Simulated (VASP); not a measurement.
# K (Pm-3m) in VASP: a series of runs

Runs on K. Level: PBEsol. Tasks: relaxation of cell and atoms, single point.

All numbers are computed with VASP 6.6.1; they aren't measurements. Logs are shortened: lines on timing, memory, paths and dates and some standing lists are left out, and cuts for length are marked.

**1. The cell of the first run**

The structure is cubic, space group Pm-3m (No. 221). The conventional cell has a = 4.280 Å, b = 4.280 Å, c = 4.280 Å, α = 90.00°, β = 90.00°, γ = 90.00°. K (site symmetry m-3m) has 6 K at 4.28 Å within 5.6 Å.

This isn't the form of K at room conditions, which is bcc.

**2. Relaxation of cell and atoms, PBEsol**

The input, INCAR:

```
PREC = Accurate ; ENCUT = 600
EDIFF = 1E-6 ; ISMEAR = 1
SIGMA = 0.05 ; LREAL = False
LASPH = True ; NELM = 80
ALGO = Normal ; ISIF = 3
LWAVE = False ; LCHARG = False
GGA = PS ; IBRION = 2
NSW = 80 ; EDIFFG = -0.02
```

The input, KPOINTS:

```
Automatic mesh
0
Gamma
  10 10 10
```

The input, POSCAR:

```
K
1.0
    4.2800000000      0.0000000000      0.0000000000
    0.0000000000      4.2800000000      0.0000000000
    0.0000000000      0.0000000000      4.2800000000
K
1
Direct
    0.0000000000      0.0000000000      0.0000000000
```

Potentials or basis: VASP PAW PBE potentials, release 64 (K_sv).

Command:

```sh
$ cat potpaw_PBE.64/K_sv/POTCAR > POTCAR
$ mpirun -np 1 vasp_std > vasp.out
```

OUTCAR:

```text
PREC = Accurate
   ENCUT = 600
   EDIFF = 1E-6
   ISMEAR = 1
   LREAL = False
   LASPH = True
   NELM = 80
   ISIF = 3
   GGA = PS
   IBRION = 2
   NSW = 80
   EDIFFG = -0.02

 ion  position               nearest neighbor table
   1  0.000  0.000  0.000-

  LATTYP: Found a simple cubic cell.
 ALAT       =     4.2800000000

  Lattice vectors:

 A1 = (   4.2800000000,   0.0000000000,   0.0000000000)
 A2 = (   0.0000000000,   4.2800000000,   0.0000000000)
 A3 = (   0.0000000000,   0.0000000000,   4.2800000000)

Analysis of symmetry for initial positions (statically):
=====================================================================
 Subroutine PRICEL returns:
 Original cell was already a primitive cell.

 Routine SETGRP: Setting up the symmetry group for a
 simple cubic supercell.

 Subroutine GETGRP returns: Found 48 space group operations
 (whereof 48 operations were pure point group operations)
 out of a pool of 48 trial point group operations.

The static configuration has the point symmetry O_h .

Analysis of symmetry for dynamics (positions and initial velocities):
=====================================================================
 Subroutine PRICEL returns:
 Original cell was already a primitive cell.

 Routine SETGRP: Setting up the symmetry group for a
 simple cubic supercell.

 Subroutine GETGRP returns: Found 48 space group operations
 (whereof 48 operations were pure point group operations)
 out of a pool of 48 trial point group operations.

The dynamic configuration has the point symmetry O_h .

 Subroutine INISYM returns: Found 48 space group operations
 (whereof 48 operations are pure point group operations),
 and found     1 'primitive' translations

----------------------------------------------------------------------------------------

                                     Primitive cell

  volume of cell :      78.4028

  direct lattice vectors                    reciprocal lattice vectors
     4.280000000  0.000000000  0.000000000     0.233644860  0.000000000  0.000000000
     0.000000000  4.280000000  0.000000000     0.000000000  0.233644860  0.000000000
     0.000000000  0.000000000  4.280000000     0.000000000  0.000000000  0.233644860

  length of vectors
[... 87 lines left out ...]
   ISYM   =      2    0-nonsym 1-usesym 2-fastsym
   POTIM  = 0.5000    time-step for ionic-motion
   TEBEG  =    0.0;   TEEND  =   0.0 temperature during run
   PSTRESS=    0.0 pullay stress
   NELECT =       9.0000    total number of electrons
   NUPDOWN=      -1.0000    fix difference up-down
   EMIN   =  10.00;   EMAX   =-10.00  energy-range for DOS
   EFERMI =   0.00;   METHOD = LEGACY
   ISMEAR =     1;   SIGMA  =   0.05  broadening in eV -4-tet -1-fermi 0-gaus
   EFERMI_NEDOS =   21; number of points for ismear=-14 and -15
   IALGO  =     38    algorithm
   IMIX   =      4    mixing-type and parameters
     AMIX     =   0.40;   BMIX     =  1.00
     AMIX_MAG =   1.60;   BMIX_MAG =  1.00
  volume/ion in A,a.u.               =      78.40       529.09
  Fermi-wavevector in a.u.,A,eV,Ry     =   0.795631  1.503525  8.612886  0.633029
  Thomas-Fermi vector in A             =   1.901997
   LORBIT       =      0    0 simple, 1 ext, 2 COOP (PROOUT), +10 PAW based schemes
   GGA     = PS    functional components
   LHFCALC =     F    Hartree Fock is set to
   AEXX    =    0.0000 exact exchange contribution
   IVDW    =     0    specifies the selected vdW correction
   LEPSILON=     F    determine dielectric tensor
   LRPA    =     F    only Hartree local field effects (RPA)
 conjugate gradient relaxation of ions
 non-spin polarized calculation
 Methfessel and Paxton  Order N= 1 SIGMA  =   0.05
  energy-cutoff  :      600.00
  volume of cell :       78.40
 maximum number of plane-waves:      2642
 NGX is ok and might be reduce to    36

--------------------------------------- Ionic step        1  -------------------------------------------

 number of electron       9.0000000 magnetization

 Free energy of the ion-electron system (eV)
  ---------------------------------------------------
  ext. energy  EPLUGINS =         0.00000000
  ---------------------------------------------------
  free energy    TOTEN  =        -1.02504005 eV

  energy without entropy =       -1.02491591  energy(sigma->0) =       -1.02499867

------------------------ aborting loop because EDIFF is reached ----------------------------------------

  FORCE on cell =-STRESS in cart. coord.  units (eV):
  Direction    XX          YY          ZZ          XY          YZ          ZX
  --------------------------------------------------------------------------------------
  -------------------------------------------------------------------------------------
  Total       -0.0449562     -0.0449562     -0.0449562      0.0000000      0.0000000     -0.0000000
  in kB       -0.9186901     -0.9186901     -0.9186901      0.0000000      0.0000000     -0.0000000
  external PRESSURE =      -0.9186901 kB  Pullay stress =       0.0000000 kB
[... 57 lines left out ...]
--------------------------------------- Ionic step        3  -------------------------------------------

 number of electron       8.9999999 magnetization

 Free energy of the ion-electron system (eV)
  ---------------------------------------------------
  ext. energy  EPLUGINS =         0.00000000
  ---------------------------------------------------
  free energy    TOTEN  =        -1.02573615 eV

  energy without entropy =       -1.02561793  energy(sigma->0) =       -1.02569674

 E-fermi :  -0.1673     XC(G=0):  -5.5978

 val. band max:       -0.2283336103   @ k =   0.4000   0.2000   0.2000
 cond. band min:      -0.1576793255   @ k =   0.4000   0.3000   0.0000
 fundamental gap:      0.0706542849
 Fermi energy:        -0.1673453792

 k-point     1 :       0.0000    0.0000    0.0000
  band No.  band energies     occupation
      1     -32.4052      2.00000
      2     -15.9023      2.00000
      3     -15.9023      2.00000
      4     -15.9023      2.00000
      5      -2.3342      2.00000
      6       2.6722      0.00000
      7       2.6722      0.00000
      8       6.0442      0.00000
[... 243 lines left out ...]
 k-point    24 :       0.3000    0.1000    0.1000
  band No.  band energies     occupation
      1     -32.4009      2.00000
      2     -15.9652      2.00000
      3     -15.9057      2.00000
      4     -15.9049      2.00000
      5      -1.3190      2.00000
      6       1.6513      0.00000
      7       2.9799      0.00000
      8       4.4070      0.00000

 [... further k-points ...]
[... 5 lines left out ...]
  --------------------------------------------------------------------------------------
  -------------------------------------------------------------------------------------
  Total       -0.0095239     -0.0095239     -0.0095239      0.0000000      0.0000000      0.0000000
  in kB       -0.1997763     -0.1997763     -0.1997763      0.0000000      0.0000000      0.0000000
  external PRESSURE =      -0.1997763 kB  Pullay stress =       0.0000000 kB
[... 16 lines left out ...]
  FREE ENERGIE OF THE ION-ELECTRON SYSTEM (eV)
  ---------------------------------------------------
  free  energy   TOTEN  =        -1.0257361486 eV

  energy  without entropy=       -1.0256179302  energy(sigma->0) =       -1.02569674

 reached required accuracy - stopping structural energy minimisation
```

OSZICAR:

```text
N       E                     dE             d eps       ncg     rms          rms(c)
DAV:   1     0.534272189475E+02    0.53427E+02   -0.38772E+03   896   0.956E+02
[... 21 lines left out ...]
DAV:   1    -0.105022843300E+01   -0.24930E-01   -0.67823E-01   896   0.991E+00    0.113E+00
DAV:   2    -0.103111016030E+01    0.19118E-01   -0.60508E-02   968   0.302E+00    0.445E-01
DAV:   3    -0.102504286479E+01    0.60673E-02   -0.21618E-02  1248   0.139E+00    0.349E-01
DAV:   4    -0.102558290003E+01   -0.54004E-03   -0.22991E-03  1424   0.407E-01    0.850E-02
DAV:   5    -0.102570536265E+01   -0.12246E-03   -0.89097E-04  1424   0.214E-01    0.411E-02
DAV:   6    -0.102573594916E+01   -0.30587E-04   -0.25756E-05  1568   0.405E-02    0.404E-03
DAV:   7    -0.102573614857E+01   -0.19941E-06   -0.11427E-06   792   0.936E-03
   3 F= -.10257361E+01 E0= -.10256967E+01  d E =-.696102E-03
```

Run time: 60 s. Hardware: 1 thread of AMD EPYC 7R13 (Zen 3), shared host; peak memory 0.2 GiB.

What came out:

| Property | Result |
| --- | --- |
| Free energy | -1.0257 eV |
| Relaxed volume | 76.38 Å³/atom |
| Relaxed cell | a = 4.243 Å, b = 4.243 Å, c = 4.243 Å, α = 90.00°, β = 90.00°, γ = 90.00° |
| Space group after relaxing (to 0.1 Å) | Pm-3m (No. 221) |
| Energy gained by relaxing | 0.7 meV/atom |
| Ionic steps | 3 |
| Pressure after relaxing | 0.0 GPa |
| Band gap on the k mesh | zero (an odd number of electrons rules out a gap without spin polarisation) |

The path:
```csv
step,energy change (eV),largest force (eV/Å),pressure (GPa),volume (Å³)
1,0.0000,0.0000,-0.09,78.40
2,-0.0003,0.0000,-0.07,77.89
3,-0.0007,0.0000,-0.02,76.38
```

Final structure:
```
K
1.0
     4.24287    0.00000    0.00000
     0.00000    4.24287    0.00000
     0.00000    0.00000    4.24287
K
1
Direct
  0.00000 0.00000 0.00000
```

Caveat: the PAW data sets were made with another functional, which shifts forces and pressure a little.

**3. Single point, PBEsol**

This run uses another cell than the first one, of 33.84 Å³/atom.

The input, INCAR:

```
SYSTEM = K
PREC = Accurate ; ENCUT = 520
EDIFF = 1E-6 ; ISMEAR = 1
SIGMA = 0.05 ; LREAL = .FALSE.
LASPH = .TRUE. ; NELM = 60
ALGO = Normal ; ISIF = 2
LWAVE = .FALSE. ; LCHARG = .FALSE.
GGA = PS ; NBANDS = 10
```

The input, KPOINTS:

```
Automatic mesh
0
G
  10 10 10
  0 0 0
```

The input, POSCAR:

```
K
1.0
    3.2344602645      0.0000000000      0.0000000000
    0.0000000000      3.2344602645      0.0000000000
    0.0000000000      0.0000000000      3.2344602645
K
1
Direct
    0.0000000000      0.0000000000      0.0000000000
```

Potentials or basis: VASP PAW PBE potentials, release 64 (K_sv).

Command:

```sh
$ cat potpaw_PBE.64/K_sv/POTCAR > POTCAR
$ mpirun -np 1 vasp_std > vasp.out
```

It took 5.3 s on 1 thread of Intel Xeon 6975P-C (Granite Rapids), shared host; peak memory 0.14 GiB.

Results (log left out):

- Free energy: -0.3040 eV
- Pressure: 10.0 GPa
- Band gap on the k mesh: zero (an odd number of electrons rules out a gap without spin polarisation)

Levels at points of the mesh, in eV from the Fermi level:
```
           k point  band 1  band 2  band 3  band 4  band 5  band 6  band 7  band 8
(0.00, 0.00, 0.00)  -32.32  -15.39  -15.39  -15.39   -3.11    2.51    2.51    8.46
(0.50, 0.00, 0.00)  -32.20  -16.40  -15.29  -15.29    0.43    0.80    3.48    5.67
(0.50, 0.50, 0.00)  -32.08  -16.21  -16.21  -15.20   -0.17    3.25    4.81    4.81
(0.50, 0.50, 0.50)  -31.97  -16.05  -16.05  -16.05    1.69    1.69    1.69    5.71
```

Caveat: the cell stands under pressure; the PAW data sets were made with another functional, which shifts forces and pressure a little.

**4. Relaxation of cell and atoms, PBEsol, target pressure 5 GPa, at which the enthalpy is minimised**

The input, INCAR:

```
PREC = Accurate
ENCUT = 600
EDIFF = 1E-6
ISMEAR = 1
SIGMA = 0.05
LREAL = F
LASPH = T
NELM = 80
ALGO = Normal
ISIF = 3
LWAVE = F
LCHARG = F
GGA = PS
IBRION = 2
NSW = 80
EDIFFG = -0.02
PSTRESS = 50.0
```

The input, KPOINTS:

```
regular mesh
0
Gamma
  10 10 10
```

The input, POSCAR:

```
K
1.0
    4.2800000000      0.0000000000      0.0000000000
    0.0000000000      4.2800000000      0.0000000000
    0.0000000000      0.0000000000      4.2800000000
K
1
Direct
    0.0000000000      0.0000000000      0.0000000000
```

Command:

```sh
$ cat potpaw_PBE.64/K_sv/POTCAR > POTCAR
$ mpirun -np 1 vasp_std > vasp.out
```

Wall time 5.6 min (1 thread of Intel Xeon Platinum 8259CL at 2.50GHz (Skylake/Cascade Lake), shared host); peak memory 0.23 GiB.

The run converged. Its results:

```yaml
Free_energy: -0.7022 eV
Relaxed_volume: 42.63 Å³/atom
Relaxed_cell: a = 3.493 Å, b = 3.493 Å, c = 3.493 Å, α = 90.00°, β = 90.00°, γ = 90.00°
Space_group_after_relaxing_to_0.1_Å: Pm-3m (No. 221)
Energy_change_on_relaxing_the_run_minimises_the_enthalpy: +322.8 meV/atom
Ionic_steps: 17
Pressure_after_relaxing: 5.0 GPa
Band_gap_on_the_k_mesh: zero (an odd number of electrons rules out a gap without spin polarisation)
```

Step by step:
```csv
step,energy change (eV),largest force (eV/Å),pressure (GPa),volume (Å³)
1,0.0000,0.0000,-0.09,78.40
2,0.1043,0.0000,1.98,53.39
3,0.2515,0.0000,3.99,45.19
4,0.3368,0.0000,5.13,42.18
5,0.3185,0.0000,4.87,42.77
6,0.3186,0.0000,4.88,42.76
7,0.3189,0.0000,4.89,42.75
8,0.3189,0.0000,4.89,42.75
9,0.3189,0.0000,4.89,42.75
10,0.3189,0.0000,4.89,42.75
11,0.3189,0.0000,4.89,42.75
12,0.3190,0.0000,4.89,42.75
13,0.3191,0.0000,4.88,42.75
14,0.3194,0.0000,4.90,42.74
15,0.3199,0.0000,4.89,42.72
16,0.3208,0.0000,4.92,42.69
17,0.3228,0.0000,4.95,42.63
```

Final structure:
```
K
1.0
     3.49321    0.00000    0.00000
     0.00000    3.49321    0.00000
     0.00000    0.00000    3.49321
K
1
Direct
  0.00000 0.00000 0.00000
```

Levels at points of the mesh, in eV from the Fermi level:
| k point | band 1 | band 2 | band 3 | band 4 | band 5 | band 6 | band 7 | band 8 |
| --- | --- | --- | --- | --- | --- | --- | --- | --- |
| (0.00, 0.00, 0.00) | -32.25 | -15.55 | -15.55 | -15.55 | -2.99 | 2.64 | 2.64 | 7.64 |
| (0.50, 0.00, 0.00) | -32.19 | -16.11 | -15.49 | -15.49 | 0.12 | 0.36 | 3.49 | 5.32 |
| (0.50, 0.50, 0.00) | -32.14 | -16.01 | -16.01 | -15.45 | 0.26 | 2.87 | 3.69 | 3.69 |
| (0.50, 0.50, 0.50) | -32.09 | -15.93 | -15.93 | -15.93 | 1.89 | 1.89 | 1.89 | 5.20 |

Caveat: the cell is relaxed towards a set pressure, so the run minimises the enthalpy, not the energy; the volume moved by over 15 % at a fixed basis, so the end points are rough; the PAW data sets were made with another functional, which shifts forces and pressure a little.

**5. Relaxation of cell and atoms, PBEsol, target pressure 20 GPa, at which the enthalpy is minimised**

The input, INCAR:

```
  PREC = Accurate
  ENCUT = 600
  EDIFF = 1E-7
  ISMEAR = 1
  SIGMA = 0.05
  LREAL = False
  LASPH = True
  NELM = 80
  ALGO = Normal
  ISIF = 3
  LWAVE = False
  LCHARG = False
  GGA = PS
  IBRION = 2
  NSW = 80
  EDIFFG = -0.02
  PSTRESS = 200.0
```

The input, KPOINTS:

```
Automatic mesh
0
Gamma
  10 10 10
```

POSCAR is that of step 4.

Command:

```sh
$ cat potpaw_PBE.64/K_sv/POTCAR > POTCAR
$ mpirun -np 1 vasp_std > vasp.out
```

Run time: 1.9 min. Hardware: 1 thread of Intel Xeon Platinum 8488C (Sapphire Rapids), shared host; peak memory 0.26 GiB.

Results (log left out):

```
Free energy                                                : 0.5823 eV
Relaxed volume                                             : 23.67 Å³/atom
Relaxed cell                                               : a = 2.871 Å, b = 2.871 Å, c = 2.871 Å, α = 90.00°, β = 90.00°, γ = 90.00°
Space group after relaxing (to 0.1 Å)                      : Pm-3m (No. 221)
Energy change on relaxing (the run minimises the enthalpy) : +1607.4 meV/atom
Ionic steps                                                : 7
Pressure after relaxing                                    : 20.0 GPa
Band gap on the k mesh                                     : zero (an odd number of electrons rules out a gap without spin polarisation)
```

Step by step:
| step | energy change (eV) | largest force (eV/Å) | pressure (GPa) | volume (Å³) |
| --- | --- | --- | --- | --- |
| 1 | 0.0000 | 0.0000 | -0.09 | 78.40 |
| 2 | 5.0962 | 0.0000 | 130.58 | 11.39 |
| 3 | 1.3849 | 0.0000 | 16.90 | 25.63 |
| 4 | 1.5022 | 0.0000 | 18.24 | 24.56 |
| 5 | 1.6465 | 0.0000 | 20.81 | 23.37 |
| 6 | 1.5988 | 0.0000 | 19.83 | 23.74 |
| 7 | 1.6074 | 0.0000 | 20.00 | 23.67 |

Final structure:
```
K
1.0
     2.87140    0.00000    0.00000
     0.00000    2.87140    0.00000
     0.00000    0.00000    2.87140
K
1
Direct
  0.00000 0.00000 0.00000
```

Levels at points of the mesh, in eV from the Fermi level:
| k point | band 1 | band 2 | band 3 | band 4 | band 5 | band 6 | band 7 | band 8 |
| --- | --- | --- | --- | --- | --- | --- | --- | --- |
| (0.00, 0.00, 0.00) | -32.80 | -15.09 | -15.09 | -15.09 | -2.95 | 2.08 | 2.08 | 10.01 |
| (0.50, 0.00, 0.00) | -32.42 | -17.38 | -14.86 | -14.86 | 1.20 | 2.01 | 3.30 | 6.23 |
| (0.50, 0.50, 0.00) | -32.07 | -16.90 | -16.90 | -14.65 | -1.15 | 3.87 | 7.20 | 7.20 |
| (0.50, 0.50, 0.50) | -31.75 | -16.51 | -16.51 | -16.51 | 1.14 | 1.14 | 1.14 | 6.53 |

Caveat: the cell is relaxed towards a set pressure, so the run minimises the enthalpy, not the energy; the volume moved by over 15 % at a fixed basis, so the end points are rough; the PAW data sets were made with another functional, which shifts forces and pressure a little.

**6. Summary**

| task | cell | cutoff (eV) | gap on the mesh (eV) | pressure (GPa) |
| --- | --- | --- | --- | --- |
| relaxation of cell and atoms | relaxed from a = 4.280 Å, 1 atom | 600 | none | 0.0 |
| single point | a = 3.234 Å, 1 atom | 520 | none | 10.0 |
| relaxation of cell and atoms | relaxed to 5 GPa from a = 4.280 Å, 1 atom | 600 | none | 5.0 |
| relaxation of cell and atoms | relaxed to 20 GPa from a = 4.280 Å, 1 atom | 600 | none | 20.0 |

Alike in all rows: level PBEsol; potentials or basis VASP PAW PBE potentials, release 64 (K_sv); no spin polarisation; k mesh 10 × 10 × 10; smearing methfessel-paxton 0.05 eV.

Caveats: the PAW data sets were made with another functional, which shifts forces and pressure a little; the cell is relaxed towards a set pressure, so the run minimises the enthalpy, not the energy (at least some runs); the volume moved by over 15 % at a fixed basis, so the end points are rough (at least some runs); the cell stands under pressure (at least some runs).

Total energies depend on the potentials used, so only differences within one code and one set of settings carry meaning.

The gap in the log of VASP goes by the Fermi energy; the results here count the filled bands.